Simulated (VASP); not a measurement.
# HgTe (F-43m) in VASP: further runs

The runs below take HgTe through single point, with r2SCAN-based global hybrid with 10 % exact exchange, r2SCAN-based global hybrid with 35 % exact exchange, PBE-based screened hybrid with 25 % exact exchange.

Everything below comes from runs of VASP 6.6.1. Logs are shortened: lines on timing, memory, paths and dates and some standing lists are left out, and cuts for length are marked.

### 1 The cell of the first run

Symmetry: F-43m, No. 216, cubic system. Conventional cell: a = 6.429 Å, b = 6.429 Å, c = 6.429 Å, α = 90.00°, β = 90.00°, γ = 90.00°. Hg (site symmetry -43m) has 4 Te at 2.78 Å within 3.7 Å. Within 3.7 Å of Te (site symmetry -43m) lie 4 Hg at 2.78 Å.

### 2 Single point, r2SCAN-based global hybrid with 10 % exact exchange

POSCAR reads:

```
HgTe
1.0
    0.0000000000      3.2145000000      3.2145000000
    3.2145000000      0.0000000000      3.2145000000
    3.2145000000      3.2145000000      0.0000000000
Hg Te
1 1
Direct
    0.0000000000      0.0000000000      0.0000000000
    0.7500000000      0.7500000000      0.7500000000
```

INCAR.step1 reads:

```
SYSTEM = HgTe
PREC     = Accurate       ! precision mode
ENCUT    = 520            ! plane-wave cutoff, eV
EDIFF    = 1E-5           ! SCF threshold, eV
ISMEAR   = -1             ! smearing method
SIGMA    = 0.05           ! smearing width, eV
LREAL    = .False.        ! projectors in reciprocal space
LASPH    = .True.         ! aspherical terms in the spheres
NELM     = 80             ! most SCF steps
ALGO     = Normal         ! electronic algorithm
ISIF     = 2              ! what is computed and relaxed
LWAVE    = .True.         ! write WAVECAR
LCHARG   = .False.        ! write CHGCAR
GGA      = PE             ! functional
NBANDS   = 16             ! bands
```

INCAR.step2 reads:

```
SYSTEM = HgTe
PREC     = Accurate       ! precision mode
ENCUT    = 520            ! plane-wave cutoff, eV
EDIFF    = 1E-6           ! SCF threshold, eV
ISMEAR   = -1             ! smearing method
SIGMA    = 0.05           ! smearing width, eV
LREAL    = .False.        ! projectors in reciprocal space
LASPH    = .True.         ! aspherical terms in the spheres
NELM     = 80             ! most SCF steps
ALGO     = Normal         ! electronic algorithm
ISIF     = 2              ! what is computed and relaxed
LWAVE    = .False.        ! write WAVECAR
LCHARG   = .False.        ! write CHGCAR
METAGGA  = R2SCAN         ! meta-GGA
LHFCALC  = .True.         ! exact exchange
AEXX     = 0.1            ! exact-exchange fraction
LMIXTAU  = .True.       
PRECFOCK = Normal       
ISTART   = 1            
NBANDS   = 16             ! bands
```

KPOINTS reads:

```
Automatic mesh
0
Gamma
  4 4 4
  0 0 0
```

Potentials or basis: VASP PAW PBE potentials, release 64 (Hg, Te).

On the command line:

```sh
cat potpaw_PBE.64/Hg/POTCAR potpaw_PBE.64/Te/POTCAR > POTCAR
cp INCAR.step1 INCAR
mpirun -np 1 vasp_std > vasp.out
cp INCAR.step2 INCAR
mpirun -np 1 vasp_std > vasp.out
```

OUTCAR:

```text
SYSTEM = HgTe
   PREC = Accurate
   ENCUT = 520
   EDIFF = 1E-6
   ISMEAR = -1
   LREAL = .False.
   LASPH = .True.
   NELM = 80
   ISIF = 2
   METAGGA = R2SCAN
   LHFCALC = .True.
   AEXX = 0.1
   PRECFOCK = Normal
   ISTART = 1

 ion  position               nearest neighbor table
   1  0.000  0.000  0.000-   2 2.78   2 2.78   2 2.78   2 2.78
   2  0.750  0.750  0.750-   1 2.78   1 2.78   1 2.78   1 2.78

  LATTYP: Found a face centered cubic cell.
 ALAT       =     6.4290000000

  Lattice vectors:

 A1 = (   0.0000000000,   3.2145000000,   3.2145000000)
 A2 = (   3.2145000000,   0.0000000000,   3.2145000000)
 A3 = (   3.2145000000,   3.2145000000,   0.0000000000)

Analysis of symmetry for initial positions (statically):
=====================================================================
 Subroutine PRICEL returns:
 Original cell was already a primitive cell.

 Routine SETGRP: Setting up the symmetry group for a
 face centered cubic supercell.

 Subroutine GETGRP returns: Found 24 space group operations
 (whereof 24 operations were pure point group operations)
 out of a pool of 48 trial point group operations.

The static configuration has the point symmetry T_d .

Analysis of symmetry for dynamics (positions and initial velocities):
=====================================================================
 Subroutine PRICEL returns:
 Original cell was already a primitive cell.

 Routine SETGRP: Setting up the symmetry group for a
 face centered cubic supercell.

 Subroutine GETGRP returns: Found 24 space group operations
 (whereof 24 operations were pure point group operations)
 out of a pool of 48 trial point group operations.

The dynamic configuration has the point symmetry T_d .

 Subroutine INISYM returns: Found 24 space group operations
 (whereof 24 operations are pure point group operations),
 and found     1 'primitive' translations

----------------------------------------------------------------------------------------

                                     Primitive cell

  volume of cell :      66.4309

  direct lattice vectors                    reciprocal lattice vectors
     0.000000000  3.214500000  3.214500000    -0.155545186  0.155545186  0.155545186
     3.214500000  0.000000000  3.214500000     0.155545186 -0.155545186  0.155545186
     3.214500000  3.214500000  0.000000000     0.155545186  0.155545186 -0.155545186

  length of vectors
     4.545989496  4.545989496  4.545989496     0.269412165  0.269412165  0.269412165

  position of ions in fractional coordinates (direct lattice)
     0.000000000  0.000000000  0.000000000
     0.750000000  0.750000000  0.750000000

  ion indices of the primitive-cell ions
   primitive index   ion index
                 1           1
                 2           2

----------------------------------------------------------------------------------------

 KPOINTS: Automatic mesh

Automatic generation of k-mesh.
 Grid dimensions read from file:
 generate k-points for:    4    4    4

 Generating k-lattice:

  Cartesian coordinates                     Fractional coordinates (reciprocal lattice)
    -0.038886296  0.038886296  0.038886296     0.250000000  0.000000000  0.000000000
     0.038886296 -0.038886296  0.038886296     0.000000000  0.250000000  0.000000000
     0.038886296  0.038886296 -0.038886296     0.000000000  0.000000000  0.250000000

  Length of vectors
     0.067353041  0.067353041  0.067353041

  Shift w.r.t. Gamma in fractional coordinates (k-lattice)
     0.000000000  0.000000000  0.000000000

 Subroutine IBZKPT returns following result:
 ===========================================

 Found      8 irreducible k-points:

 Following reciprocal coordinates:
            Coordinates               Weight
  0.000000  0.000000  0.000000      1.000000
  0.250000  0.000000  0.000000      8.000000
  0.500000  0.000000  0.000000      4.000000
  0.250000  0.250000  0.000000      6.000000
  0.500000  0.250000  0.000000     24.000000
 -0.250000  0.250000  0.000000     12.000000
  0.500000  0.500000  0.000000      3.000000
 -0.250000  0.500000  0.250000      6.000000
   k-points           NKPTS =      8   k-points in BZ     NKDIM =     64   number of bands    NBANDS=     16
   number of dos      NEDOS =    301   number of ions     NIONS =      2
   total plane-waves  NPLWV =  46656
   dimension x,y,z NGX =    36 NGY =   36 NGZ =   36
   dimension x,y,z NGXF=    72 NGYF=   72 NGZF=   72
   ions per type =               1   1
   NGX,Y,Z   is equivalent  to a cutoff of  13.17, 13.17, 13.17 a.u.
   NGXF,Y,Z  is equivalent  to a cutoff of  26.33, 26.33, 26.33 a.u.
 SYSTEM =  HgTe
   PREC   = accura    normal or accurate (medium, high low for compatibility)
   ISTART =      1    job   : 0-new  1-cont  2-samecut
   ICHARG =      0    charge: 1-file 2-atom 10-const
   ISPIN  =      1    spin polarized calculation?
   LNONCOLLINEAR =      F non collinear calculations
   LSORBIT =      F    spin-orbit coupling
[... 40 lines left out ...]
   LEPSILON=     F    determine dielectric tensor
   LRPA    =     F    only Hartree local field effects (RPA)
 non-spin polarized calculation
  energy-cutoff  :      520.00
  volume of cell :       66.43
 maximum number of plane-waves:      1812
 NGX is ok and might be reduce to    36

 number of electron      18.0000000 magnetization

 Free energy of the ion-electron system (eV)
  ---------------------------------------------------
  ext. energy  EPLUGINS =         0.00000000
  ---------------------------------------------------
  free energy    TOTEN  =       -68.71741511 eV

  energy without entropy =      -68.71438535  energy(sigma->0) =      -68.71590023

 E-fermi :   2.8913     XC(G=0):  -8.5730

 val. band max:        2.8563038053   @ k =   0.0000   0.0000   0.0000
 cond. band min:       4.2222324599   @ k =   0.5000   0.0000   0.0000
 fundamental gap:      1.3659286546
 Fermi energy:         2.8913170202

 k-point     1 :       0.0000    0.0000    0.0000
  band No.  band energies     occupation
      1     -10.1548      2.00000
      2      -5.4107      2.00000
      3      -5.4107      2.00000
      4      -5.4107      2.00000
      5      -4.8216      2.00000
      6      -4.8216      2.00000
[... 8 lines left out ...]
     15      13.4406      0.00000
     16      13.4406      0.00000

 k-point     2 :       0.2500    0.0000    0.0000
  band No.  band energies     occupation
      1      -9.8479      2.00000
      2      -5.3338      2.00000
      3      -5.3338      2.00000
      4      -5.2204      2.00000
      5      -4.8229      2.00000
      6      -4.8229      2.00000
[... 8 lines left out ...]
     15      12.2998      0.00000
     16      12.2998      0.00000

 k-point     3 :       0.5000    0.0000    0.0000
  band No.  band energies     occupation
      1      -9.5112      2.00000
      2      -5.2731      2.00000
      3      -5.2731      2.00000
      4      -4.8000      2.00000
      5      -4.8000      2.00000
      6      -4.4613      2.00000
[... 8 lines left out ...]
     15      14.0107      0.00000
     16      14.0107      0.00000

 k-point     4 :       0.2500    0.2500    0.0000
  band No.  band energies     occupation
      1      -9.7428      2.00000
      2      -5.3115      2.00000
      3      -5.2417      2.00000
      4      -5.2417      2.00000
      5      -4.8467      2.00000
      6      -4.7884      2.00000
[... 8 lines left out ...]
     15      13.7588      0.00000
     16      13.9788      0.00000

 k-point     5 :       0.5000    0.2500    0.0000
  band No.  band energies     occupation
      1      -9.4029      2.00000
      2      -5.2236      2.00000
      3      -5.1540      2.00000
      4      -4.9536      2.00000
      5      -4.7864      2.00000
      6      -4.4729      2.00000
[... 8 lines left out ...]
     15      14.2592      0.00000
     16      14.5502      0.00000

 k-point     6 :      -0.2500    0.2500    0.0000
  band No.  band energies     occupation
      1      -9.5177      2.00000
      2      -5.2367      2.00000
      3      -5.2364      2.00000
      4      -4.9046      2.00000
      5      -4.8412      2.00000
      6      -4.7031      2.00000
[... 8 lines left out ...]
     15      13.3201      0.00000
     16      14.4884      0.00000

 k-point     7 :       0.5000    0.5000    0.0000
  band No.  band energies     occupation
      1      -9.2859      2.00000
      2      -5.1871      2.00000
      3      -5.0353      2.00000
      4      -5.0353      2.00000
      5      -4.7547      2.00000
      6      -4.2852      2.00000
[... 8 lines left out ...]
     15      14.2288      0.00000
     16      15.4536      0.00000

 k-point     8 :      -0.2500    0.5000    0.2500
  band No.  band energies     occupation
      1      -9.2880      2.00000
      2      -5.1579      2.00000
      3      -5.1130      2.00000
      4      -4.8808      2.00000
      5      -4.8591      2.00000
      6      -4.1039      2.00000
[... 8 lines left out ...]
     15      15.0387      0.00000
     16      15.2185      0.00000

------------------------ aborting loop because EDIFF is reached ----------------------------------------

  FORCE on cell =-STRESS in cart. coord.  units (eV):
  Direction    XX          YY          ZZ          XY          YZ          ZX
  --------------------------------------------------------------------------------------
  -------------------------------------------------------------------------------------
  Total        1.3202876      1.3202876      1.3202876     -0.0000000      0.0000000     -0.0000000
  in kB       31.8426225     31.8426225     31.8426225     -0.0000000      0.0000000     -0.0000000
  external PRESSURE =      31.8426225 kB  Pullay stress =       0.0000000 kB

 VOLUME and BASIS-vectors are now :
 -----------------------------------------------------------------------------
  energy-cutoff  :      520.00
  volume of cell :       66.43
      direct lattice vectors                 reciprocal lattice vectors
     0.000000000  3.214500000  3.214500000    -0.155545186  0.155545186  0.155545186
     3.214500000  0.000000000  3.214500000     0.155545186 -0.155545186  0.155545186
     3.214500000  3.214500000  0.000000000     0.155545186  0.155545186 -0.155545186

 POSITION                                       TOTAL-FORCE (eV/Angst)
 -----------------------------------------------------------------------------------
      0.00000      0.00000      0.00000         0.000000      0.000000      0.000000
      4.82175      4.82175      4.82175        -0.000000     -0.000000     -0.000000
 -----------------------------------------------------------------------------------
    total drift:                                0.000009      0.000015      0.000005

  FREE ENERGIE OF THE ION-ELECTRON SYSTEM (eV)
  ---------------------------------------------------
  free  energy   TOTEN  =       -68.7174151143 eV

  energy  without entropy=      -68.7143853522  energy(sigma->0) =      -68.71590023
```

It took 14 min on 1 thread of Intel Xeon Platinum 8259CL at 2.50GHz (Skylake/Cascade Lake), shared host; peak memory 0.22 GiB.

Results:

- Free energy: -68.7174 eV
- Pressure: 3.2 GPa
- Band gap on the k mesh: zero (filled and empty bands touch)

Caveat: the k points lie up to 0.42 Å⁻¹ apart; the PAW data sets were made with another functional, which shifts forces and pressure a little; spin-orbit coupling is left out, which moves the levels of the heavy elements.

### 3 Single point, r2SCAN-based global hybrid with 35 % exact exchange

POSCAR is that of step 2.

INCAR.step1 reads:

```
SYSTEM = HgTe
  ALGO = Normal
  EDIFF = 1E-5
  ENCUT = 520
  GGA = PE
  ISIF = 2
  ISMEAR = -1
  LASPH = .TRUE.
  LCHARG = .FALSE.
  LREAL = .FALSE.
  LWAVE = .TRUE.
  NBANDS = 16
  NELM = 80
  PREC = Accurate
  SIGMA = 0.05
```

INCAR.step2 reads:

```
SYSTEM = HgTe
  AEXX = 0.35
  ALGO = Normal
  EDIFF = 1E-6
  ENCUT = 520
  ISIF = 2
  ISMEAR = -1
  ISTART = 1
  LASPH = .TRUE.
  LCHARG = .FALSE.
  LHFCALC = .TRUE.
  LMIXTAU = .TRUE.
  LREAL = .FALSE.
  LWAVE = .FALSE.
  METAGGA = R2SCAN
  NBANDS = 16
  NELM = 80
  PREC = Accurate
  PRECFOCK = Normal
  SIGMA = 0.05
```

KPOINTS reads:

```
k-points
0
G
  4 4 4
  0 0 0
```

Potentials or basis: VASP PAW PBE potentials, release 64 (Hg, Te).

On the command line:

```sh
cat potpaw_PBE.64/Hg/POTCAR potpaw_PBE.64/Te/POTCAR > POTCAR
cp INCAR.step1 INCAR
mpirun -np 1 vasp_std > vasp.out
cp INCAR.step2 INCAR
mpirun -np 1 vasp_std > vasp.out
```

Run time: 12 min. Hardware: 1 thread of Intel Xeon Platinum 8259CL at 2.50GHz (Skylake/Cascade Lake), shared host; peak memory 0.22 GiB.

Results (log left out):

* Free energy: -53.1538 eV
* Pressure: 1.6 GPa
* Band gap on the k mesh: 1.38 eV

Levels at points of the mesh, in eV from the valence-band top:
```
           k point  band 7  band 8  band 9  band 10  band 11  band 12
(0.00, 0.00, 0.00)    0.00    0.00    0.00     1.38     6.47     6.47
(0.50, 0.00, 0.00)   -6.36   -1.17   -1.17     2.76     7.33     7.33
(0.50, 0.50, 0.00)   -6.30   -2.69   -2.69     3.96     4.37    11.05
```

Caveat: the k points lie up to 0.42 Å⁻¹ apart; the PAW data sets were made with another functional, which shifts forces and pressure a little; spin-orbit coupling is left out, which moves the levels of the heavy elements.

### 4 Single point, PBE-based screened hybrid with 25 % exact exchange

This run uses another cell than the first one, of 31.22 Å³/atom.

POSCAR reads:

```
HgTe
1.0
    0.0000000000      3.1488795465      3.1488795465
    3.1488795465      0.0000000000      3.1488795465
    3.1488795465      3.1488795465      0.0000000000
Hg Te
1 1
Direct
    0.0000000000      0.0000000000      0.0000000000
    0.7500000000      0.7500000000      0.7500000000
```

INCAR.step1 reads:

```
  PREC = Accurate
  ENCUT = 520
  EDIFF = 1E-5
  ISMEAR = -1
  SIGMA = 0.05
  LREAL = False
  LASPH = True
  NELM = 60
  ALGO = Normal
  ISIF = 2
  LWAVE = True
  LCHARG = False
  NBANDS = 16
  GGA = PE
```

INCAR.step2 reads:

```
  PREC = Accurate
  ENCUT = 520
  EDIFF = 1E-7
  ISMEAR = -1
  SIGMA = 0.05
  LREAL = False
  LASPH = True
  NELM = 60
  ALGO = Normal
  ISIF = 2
  LWAVE = False
  LCHARG = False
  GGA = PE
  LHFCALC = True
  AEXX = 0.25
  HFSCREEN = 0.3
  PRECFOCK = Normal
  NBANDS = 16
  ISTART = 1
```

KPOINTS reads:

```
regular mesh
0
Gamma
  4 4 4
```

On the command line:

```sh
cat potpaw_PBE.64/Hg/POTCAR potpaw_PBE.64/Te/POTCAR > POTCAR
cp INCAR.step1 INCAR
mpirun -np 1 vasp_std > vasp.out
cp INCAR.step2 INCAR
mpirun -np 1 vasp_std > vasp.out
```

Wall time 18 min (1 thread of Intel Xeon Platinum 8488C (Sapphire Rapids), shared host); peak memory 0.31 GiB.

It converged, with:

| Quantity | Value |
| --- | --- |
| Free energy | -4.2984 eV |
| Pressure | 7.6 GPa |
| Band gap on the k mesh | zero (filled and empty bands touch) |

Levels at points of the mesh, in eV from the Fermi level:
| k point | band 7 | band 8 | band 9 | band 10 | band 11 | band 12 |
| --- | --- | --- | --- | --- | --- | --- |
| (0.00, 0.00, 0.00) | -0.06 | -0.05 | -0.05 | -0.05 | 4.60 | 4.60 |
| (0.50, 0.00, 0.00) | -6.46 | -1.29 | -1.29 | 1.17 | 5.50 | 5.50 |
| (0.50, 0.50, 0.00) | -6.33 | -2.86 | -2.86 | 2.32 | 2.65 | 9.36 |

Caveat: the k points lie up to 0.43 Å⁻¹ apart; the PAW data sets were made with another functional, which shifts forces and pressure a little; spin-orbit coupling is left out, which moves the levels of the heavy elements.

### 5 Single point, PBE-based screened hybrid with 25 % exact exchange

This run uses another cell than the first one, of 31.89 Å³/atom.

POSCAR reads:

```
HgTe
1.0
    0.0000000000      3.1710554852      3.1710554852
    3.1710554852      0.0000000000      3.1710554852
    3.1710554852      3.1710554852      0.0000000000
Hg Te
1 1
Direct
    0.0000000000      0.0000000000      0.0000000000
    0.7500000000      0.7500000000      0.7500000000
```

INCAR.step1 reads:

```
SYSTEM = HgTe
PREC = Accurate
ENCUT = 520
EDIFF = 1E-5
ISMEAR = -1
SIGMA = 0.05
LREAL = .FALSE.
LASPH = .TRUE.
NELM = 60
ALGO = Normal
ISIF = 2
LWAVE = .TRUE.
GGA = PE
NBANDS = 16
```

INCAR.step2 reads:

```
SYSTEM = HgTe
PREC = Accurate
ENCUT = 520
EDIFF = 1E-6
ISMEAR = -1
SIGMA = 0.05
LREAL = .FALSE.
LASPH = .TRUE.
NELM = 60
ALGO = Normal
ISIF = 2
LWAVE = .FALSE.
LCHARG = .TRUE.
GGA = PE
LHFCALC = .TRUE.
AEXX = 0.25
HFSCREEN = 0.3
PRECFOCK = Normal
LELF = .TRUE.
LVHAR = .TRUE.
ISTART = 1
NBANDS = 16
```

KPOINTS reads:

```
regular mesh
0
G
  4 4 4
  0 0 0
```

On the command line:

```sh
cat potpaw_PBE.64/Hg/POTCAR potpaw_PBE.64/Te/POTCAR > POTCAR
cp INCAR.step1 INCAR
mpirun -np 1 vasp_std > vasp.out
cp INCAR.step2 INCAR
mpirun -np 1 vasp_std > vasp.out
```

Run time: 10 min. Hardware: 1 thread of Intel Xeon Platinum 8488C (Sapphire Rapids), shared host; peak memory 0.32 GiB.

It converged, with:

| Item | Value |
| --- | --- |
| Free energy | -4.3556 eV |
| Pressure | 6.1 GPa |
| Band gap on the k mesh | zero (filled and empty bands touch) |

Levels at points of the mesh, in eV from the Fermi level:
| k point | band 7 | band 8 | band 9 | band 10 | band 11 | band 12 |
| --- | --- | --- | --- | --- | --- | --- |
| (0.00, 0.00, 0.00) | -0.11 | -0.04 | -0.04 | -0.04 | 4.66 | 4.66 |
| (0.50, 0.00, 0.00) | -6.28 | -1.22 | -1.22 | 1.18 | 5.53 | 5.53 |
| (0.50, 0.50, 0.00) | -6.18 | -2.74 | -2.74 | 2.35 | 2.72 | 9.27 |

Caveat: the k points lie up to 0.43 Å⁻¹ apart; the PAW data sets were made with another functional, which shifts forces and pressure a little; spin-orbit coupling is left out, which moves the levels of the heavy elements.

### 6 Overview

| level | cell | share of exact exchange | screening parameter | gap on the mesh (eV) | pressure (GPa) |
| --- | --- | --- | --- | --- | --- |
| r2SCAN-based global hybrid with 10 % exact exchange | a = 4.546 Å, angles 60.0°, 2 atoms | 0.1 | - | none | 3.2 |
| r2SCAN-based global hybrid with 35 % exact exchange | a = 4.546 Å, angles 60.0°, 2 atoms | 0.35 | - | 1.38 | 1.6 |
| PBE-based screened hybrid with 25 % exact exchange | a = 4.453 Å, angles 60.0°, 2 atoms | 0.25 | 0.3 1/Å | none | 7.6 |
| PBE-based screened hybrid with 25 % exact exchange | a = 4.485 Å, angles 60.0°, 2 atoms | 0.25 | 0.3 1/Å | none | 6.1 |

Alike in all rows: task single point; potentials or basis VASP PAW PBE potentials, release 64 (Hg, Te); no spin polarisation; k mesh 4 × 4 × 4; cutoff (eV) 520; smearing fermi-dirac 0.05 eV.

Caveats: all runs use coarse meshes; the PAW data sets were made with another functional, which shifts forces and pressure a little; spin-orbit coupling is left out, which moves the levels of the heavy elements.

Absolute energies hang on the potentials; compare differences alone.

The gap in the log of VASP goes by the Fermi energy; the results here count the filled bands.